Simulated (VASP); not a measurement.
# BN (P6_3/mmc) in VASP: further runs

BN is run at these levels: PBE+D3(BJ); tasks: single point.

Everything below comes from runs of VASP 6.6.1. Logs are shortened: lines on timing, memory, paths and dates and some standing lists are left out, and cuts for length are marked.

**1. The cell of the first run**

It takes space group P6_3/mmc (No. 194, hexagonal). Conventional cell: a = 2.508 Å, b = 2.508 Å, c = 6.804 Å, α = 90.00°, β = 90.00°, γ = 120.00°. B (site symmetry -6m2) has 3 N at 1.45 Å within 1.9 Å. N (site symmetry -6m2) has 3 B at 1.45 Å within 1.9 Å.

**2. Single point, PBE+D3(BJ) (9.27 Å³/atom)**

File INCAR:

```
SYSTEM = BN
ALGO = Normal
EDIFF = 1E-6
ENCUT = 600
GGA = PE
GGA_COMPAT = .False.
ISIF = 2
ISMEAR = 0
IVDW = 12
LASPH = .True.
LCHARG = .True.
LELF = .True.
LREAL = .False.
LVHAR = .True.
LWAVE = .False.
NBANDS = 16
NELM = 120
PREC = Accurate
SIGMA = 0.02
```

File KPOINTS:

```
k-points
0
Gamma
  12 12 4
  0 0 0
```

File POSCAR:

```
BN
1.0
    2.5082322789      0.0000000000      0.0000000000
   -1.2541161394      2.1721928721      0.0000000000
    0.0000000000      0.0000000000      6.8042690877
B N
2 2
Direct
    0.3333333333      0.6666666667      0.2500000000
    0.6666666667      0.3333333333      0.7500000000
    0.3333333333      0.6666666667      0.7500000000
    0.6666666667      0.3333333333      0.2500000000
```

Potentials or basis: VASP PAW PBE potentials, release 64 (B, N).

Started as:

```bash
cat potpaw_PBE.64/B/POTCAR potpaw_PBE.64/N/POTCAR > POTCAR
mpirun -np 1 vasp_std > vasp.out
```

OUTCAR:

```text
SYSTEM = BN
   EDIFF = 1E-6
   ENCUT = 600
   GGA = PE
   ISIF = 2
   ISMEAR = 0
   IVDW = 12
   LASPH = .True.
   LREAL = .False.
   NELM = 120
   PREC = Accurate
 IVDW          = 12

 ion  position               nearest neighbor table
   1  0.333  0.667  0.250-   4 1.45   4 1.45   4 1.45
   2  0.667  0.333  0.750-   3 1.45   3 1.45   3 1.45
   3  0.333  0.667  0.750-   2 1.45   2 1.45   2 1.45
   4  0.667  0.333  0.250-   1 1.45   1 1.45   1 1.45

  LATTYP: Found a hexagonal cell.
 ALAT       =     2.5082322789
 C/A-ratio  =     2.7127747079

  Lattice vectors:

 A1 = (   2.5082322789,   0.0000000000,   0.0000000000)
 A2 = (  -1.2541161394,   2.1721928721,   0.0000000000)
 A3 = (   0.0000000000,   0.0000000000,   6.8042690877)

Analysis of symmetry for initial positions (statically):
=====================================================================
 Subroutine PRICEL returns:
 Original cell was already a primitive cell.

 Routine SETGRP: Setting up the symmetry group for a
 hexagonal supercell.

 Subroutine GETGRP returns: Found 24 space group operations
 (whereof 12 operations were pure point group operations)
 out of a pool of 24 trial point group operations.

The static configuration has the point symmetry D_3d.
 The point group associated with its full space group is D_6h.

Analysis of symmetry for dynamics (positions and initial velocities):
=====================================================================
 Subroutine PRICEL returns:
 Original cell was already a primitive cell.

 Routine SETGRP: Setting up the symmetry group for a
 hexagonal supercell.

 Subroutine GETGRP returns: Found 24 space group operations
 (whereof 12 operations were pure point group operations)
 out of a pool of 24 trial point group operations.

The dynamic configuration has the point symmetry D_3d.
 The point group associated with its full space group is D_6h.

 Subroutine INISYM returns: Found 24 space group operations
 (whereof 12 operations are pure point group operations),
 and found     1 'primitive' translations

----------------------------------------------------------------------------------------

                                     Primitive cell

  volume of cell :      37.0721

  direct lattice vectors                    reciprocal lattice vectors
     2.508232279  0.000000000  0.000000000     0.398687158  0.230182138  0.000000000
    -1.254116139  2.172192872  0.000000000     0.000000000  0.460364277  0.000000000
[... 94 lines left out ...]
   NFREE  =      0    steps in history (QN), initial steepest desc. (CG)
   ISIF   =      2    stress and relaxation
   ISYM   =      2    0-nonsym 1-usesym 2-fastsym
   POTIM  = 0.5000    time-step for ionic-motion
   TEBEG  =    0.0;   TEEND  =   0.0 temperature during run
   PSTRESS=    0.0 pullay stress
   NELECT =      16.0000    total number of electrons
   NUPDOWN=      -1.0000    fix difference up-down
   EMIN   =  10.00;   EMAX   =-10.00  energy-range for DOS
   EFERMI =   0.00;   METHOD = LEGACY
   ISMEAR =     0;   SIGMA  =   0.02  broadening in eV -4-tet -1-fermi 0-gaus
   EFERMI_NEDOS =   21; number of points for ismear=-14 and -15
   IALGO  =     38    algorithm
   IMIX   =      4    mixing-type and parameters
     AMIX     =   0.40;   BMIX     =  1.00
     AMIX_MAG =   1.60;   BMIX_MAG =  1.00
  volume/ion in A,a.u.               =       9.27        62.54
  Fermi-wavevector in a.u.,A,eV,Ry     =   1.237178  2.337928 20.825215  1.530610
  Thomas-Fermi vector in A             =   2.371756
   LORBIT       =      0    0 simple, 1 ext, 2 COOP (PROOUT), +10 PAW based schemes
   GGA     = PE    functional components
   LHFCALC =     F    Hartree Fock is set to
   AEXX    =    0.0000 exact exchange contribution
   IVDW    =    12    specifies the selected vdW correction
   LEPSILON=     F    determine dielectric tensor
   LRPA    =     F    only Hartree local field effects (RPA)
 non-spin polarized calculation
 Gauss-broadening in eV      SIGMA  =   0.02
  energy-cutoff  :      600.00
  volume of cell :       37.07
 maximum number of plane-waves:      1266
 NGX is ok and might be reduce to    20

 number of electron      16.0000000 magnetization

 Free energy of the ion-electron system (eV)
  ---------------------------------------------------
  ext. energy  EPLUGINS =         0.00000000
  ---------------------------------------------------
  free energy    TOTEN  =       -35.17590280 eV

  energy without entropy =      -35.17590280  energy(sigma->0) =      -35.17590280

 E-fermi :   2.2148     XC(G=0):  -9.8985

 val. band max:        2.0585355816   @ k =   0.3333   0.3333   0.5000
 cond. band min:       6.3621253370   @ k =   0.5000   0.0000   0.0000
 fundamental gap:      4.3035897554
 Fermi energy:         2.2148452380

 k-point     1 :       0.0000    0.0000    0.0000
  band No.  band energies     occupation
      1     -15.6872      2.00000
      2     -15.4432      2.00000
      3      -4.0279      2.00000
      4      -2.1391      2.00000
      5       0.7221      2.00000
      6       0.7221      2.00000
[... 433 lines left out ...]
      3      -4.8133      2.00000
      4      -4.7677      2.00000
      5      -1.5146      2.00000
      6      -1.4797      2.00000
[... 8 lines left out ...]
     15      18.6751      0.00000
     16      20.5646      0.00000

 [... further k-points ...]

------------------------ aborting loop because EDIFF is reached ----------------------------------------

 Edisp (eV)   -0.54612

 E8    (eV) :    -0.1594

  FORCE on cell =-STRESS in cart. coord.  units (eV):
  Direction    XX          YY          ZZ          XY          YZ          ZX
  --------------------------------------------------------------------------------------
  -------------------------------------------------------------------------------------
  Total      -0.16579    -0.16579    -0.21542    -0.00000    -0.00000     0.00000
  in kB      -7.16489    -7.16489    -9.31011    -0.00000    -0.00000     0.00000
  external pressure =       -7.88 kB  Pullay stress =        0.00 kB

 VOLUME and BASIS-vectors are now :
 -----------------------------------------------------------------------------
  energy-cutoff  :      600.00
  volume of cell :       37.07
      direct lattice vectors                 reciprocal lattice vectors
     2.508232279  0.000000000  0.000000000     0.398687158  0.230182138  0.000000000
    -1.254116139  2.172192872  0.000000000     0.000000000  0.460364277  0.000000000
     0.000000000  0.000000000  6.804269088     0.000000000  0.000000000  0.146966557

 POSITION                                       TOTAL-FORCE (eV/Angst)
 -----------------------------------------------------------------------------------
     -0.00000      1.44813      1.70107         0.000000     -0.000000      0.000000
      1.25412      0.72406      5.10320        -0.000000      0.000000      0.000000
     -0.00000      1.44813      5.10320         0.000000      0.000000      0.000000
      1.25412      0.72406      1.70107         0.000000     -0.000000      0.000000
 -----------------------------------------------------------------------------------
    total drift:                               -0.000000      0.000000      0.000000

  FREE ENERGIE OF THE ION-ELECTRON SYSTEM (eV)
  ---------------------------------------------------
  free  energy   TOTEN  =       -35.7220255541 eV

  energy  without entropy=      -35.7220255541  energy(sigma->0) =      -35.72202555
```

OSZICAR:

```text
N       E                     dE             d eps       ncg     rms          rms(c)
DAV:   1     0.613474219929E+02    0.61347E+02   -0.86364E+03  1824   0.103E+03
DAV:   2    -0.347319966906E+02   -0.96079E+02   -0.86407E+02  2528   0.246E+02
DAV:   3    -0.387073761212E+02   -0.39754E+01   -0.39575E+01  2336   0.509E+01
DAV:   4    -0.387347561439E+02   -0.27380E-01   -0.27374E-01  2360   0.438E+00
DAV:   5    -0.387350280483E+02   -0.27190E-03   -0.27190E-03  2336   0.428E-01    0.112E+01
DAV:   6    -0.355295834171E+02    0.32054E+01   -0.52482E+00  2384   0.185E+01    0.499E+00
DAV:   7    -0.352556779986E+02    0.27391E+00   -0.58456E-01  2464   0.563E+00    0.314E+00
DAV:   8    -0.351800678548E+02    0.75610E-01   -0.24496E-01  2320   0.334E+00    0.495E-01
DAV:   9    -0.351747479654E+02    0.53199E-02   -0.16774E-02  2088   0.111E+00    0.198E-01
DAV:  10    -0.351757757282E+02   -0.10278E-02   -0.13948E-03  2112   0.290E-01    0.361E-02
DAV:  11    -0.351758909966E+02   -0.11527E-03   -0.10921E-04  2256   0.867E-02    0.259E-02
DAV:  12    -0.351759026589E+02   -0.11662E-04   -0.31241E-05  1992   0.400E-02    0.294E-03
DAV:  13    -0.351759027986E+02   -0.13976E-06   -0.82108E-07  2080   0.707E-03
   1 F= -.35722026E+02 E0= -.35722026E+02  d E =-.232603E-30
```

stdout:

```text
POSCAR found type information on POSCAR B N
 POSCAR found :  2 types and       4 ions
 scaLAPACK will be used
 LDA part: xc-table for (Slater+PW92), standard interpolation
 POSCAR, INCAR and KPOINTS ok, starting setup
 FFT: planning ... GRIDC
 FFT: planning ... GRID_SOFT
 FFT: planning ... GRID
 WAVECAR not read
 entering main loop
```

Run time: 21 s. Hardware: 1 thread of Intel Xeon 8481C, shared host; peak memory 0.18 GiB.

Results:

```yaml
Free_energy: -35.7220 eV
Pressure: -0.8 GPa
Band_gap_on_the_k_mesh: 4.30 eV (least direct gap 4.64 eV)
Dispersion_energy_per_atom: -0.137 eV
```

A k mesh can miss the band edges.

**3. Single point, PBE+D3(BJ) (9.54 Å³/atom)**

This run uses another cell than the first one, of 9.54 Å³/atom.

File INCAR:

```
SYSTEM = BN
  PREC = Accurate
  ENCUT = 600
  EDIFF = 1E-6
  ISMEAR = 0
  SIGMA = 0.02
  LREAL = .False.
  LASPH = .True.
  NELM = 120
  ALGO = Normal
  ISIF = 2
  LWAVE = .False.
  LCHARG = .False.
  GGA = PE
  IVDW = 12
  NBANDS = 16
  GGA_COMPAT = .False.
```

File KPOINTS:

```
Automatic mesh
0
Gamma
  12 12 4
  0 0 0
```

File POSCAR:

```
BN
1.0
    2.5095829768      0.0000000000      0.0000000000
   -1.2547914884      2.1733626109      0.0000000000
    0.0000000000      0.0000000000      6.9949160463
B N
2 2
Direct
    0.3333333333      0.6666666667      0.2500000000
    0.6666666667      0.3333333333      0.7500000000
    0.3333333333      0.6666666667      0.7500000000
    0.6666666667      0.3333333333      0.2500000000
```

Potentials or basis: VASP PAW PBE potentials, release 64 (B, N).

Started as:

```bash
cat potpaw_PBE.64/B/POTCAR potpaw_PBE.64/N/POTCAR > POTCAR
mpirun -np 1 vasp_std > vasp.out
```

It took 21 s on 1 thread of Intel Xeon 8481C, shared host; peak memory 0.18 GiB.

The run converged. Its results:

* Free energy: -35.7159 eV
* Pressure: -1.3 GPa
* Band gap on the k mesh: 4.34 eV (least direct gap 4.64 eV)
* Dispersion energy per atom: -0.132 eV

Stress tensor (GPa, compression positive):
```
-1.18  0.00  0.00
 0.00 -1.18  0.00
 0.00  0.00 -1.39
```

Levels at points of the mesh, in eV from the valence-band top:
```csv
k point,band 6,band 7,band 8,band 9,band 10,band 11
"(0.00, 0.00, 0.00)",-1.34,-1.32,-1.32,4.97,9.69,11.51
"(0.50, 0.00, 0.00)",-4.09,-1.29,-0.54,4.34,5.43,9.44
"(0.00, 0.00, 0.50)",-1.33,-1.33,-1.33,7.05,7.05,11.55
"(0.50, 0.00, 0.50)",-4.11,-0.91,-0.91,4.74,4.74,9.81
```

A k mesh can miss the band edges.

**4. Single point, PBE+D3(BJ) (9.81 Å³/atom)**

This run uses another cell than the first one, of 9.81 Å³/atom.

File INCAR:

```
SYSTEM = BN
  PREC = Accurate
  ENCUT = 600
  EDIFF = 1E-6
  ISMEAR = 0
  SIGMA = 0.02
  LREAL = .FALSE.
  LASPH = .TRUE.
  NELM = 120
  ALGO = Normal
  ISIF = 2
  LWAVE = .FALSE.
  LCHARG = .FALSE.
  GGA = PE
  IVDW = 12
  NBANDS = 16
  GGA_COMPAT = .FALSE.
```

File KPOINTS:

```
Automatic mesh
0
G
  12 12 4
  0 0 0
```

File POSCAR:

```
BN
1.0
    2.5105582923      0.0000000000      0.0000000000
   -1.2552791461      2.1742072588      0.0000000000
    0.0000000000      0.0000000000      7.1872977905
B N
2 2
Direct
    0.3333333333      0.6666666667      0.2500000000
    0.6666666667      0.3333333333      0.7500000000
    0.3333333333      0.6666666667      0.7500000000
    0.6666666667      0.3333333333      0.2500000000
```

Started as:

```bash
cat potpaw_PBE.64/B/POTCAR potpaw_PBE.64/N/POTCAR > POTCAR
mpirun -np 1 vasp_std > vasp.out
```

Run time: 23 s. Hardware: 1 thread of Intel Xeon 8481C, shared host; peak memory 0.19 GiB.

Results (log left out):

- Free energy: -35.7072 eV
- Pressure: -1.5 GPa
- Band gap on the k mesh: 4.38 eV (least direct gap 4.64 eV)
- Dispersion energy per atom: -0.127 eV

Stress tensor (GPa, compression positive):
```
-1.47  0.00  0.00
 0.00 -1.47  0.00
 0.00  0.00 -1.68
```

Levels at points of the mesh, in eV from the valence-band top:
```tsv
k point	band 4	band 5	band 6	band 7	band 8	band 9	band 10	band 11	band 12	band 13
(0.00, 0.00, 0.00)	-4.45	-1.34	-1.34	-1.33	-1.33	4.85	9.37	11.51	11.51	11.57
(0.50, 0.00, 0.00)	-8.83	-4.13	-4.10	-1.23	-0.59	4.38	5.33	9.42	9.91	12.40
(0.00, 0.00, 0.50)	-5.23	-1.33	-1.33	-1.33	-1.33	6.79	6.79	11.54	11.54	11.54
(0.50, 0.00, 0.50)	-8.85	-4.11	-4.11	-0.90	-0.90	4.74	4.74	9.78	9.78	13.17
```

A k mesh can miss the band edges.

**5. Overview**

```csv
cell,gap on the mesh (eV),pressure (GPa)
"a = 2.508, b = 2.508, c = 6.804 Å, angles 90.0, 90.0, 120.0°, 4 atoms",4.30,-0.8
"a = 2.510, b = 2.510, c = 6.995 Å, angles 90.0, 90.0, 120.0°, 4 atoms",4.34,-1.3
"a = 2.511, b = 2.511, c = 7.187 Å, angles 90.0, 90.0, 120.0°, 4 atoms",4.38,-1.5
```

Alike in all rows: task single point; level PBE+D3(BJ); potentials or basis VASP PAW PBE potentials, release 64 (B, N); no spin polarisation; k mesh 12 × 12 × 4; cutoff (eV) 600; smearing gaussian 0.02 eV.

Absolute energies hang on the potentials; compare differences alone.
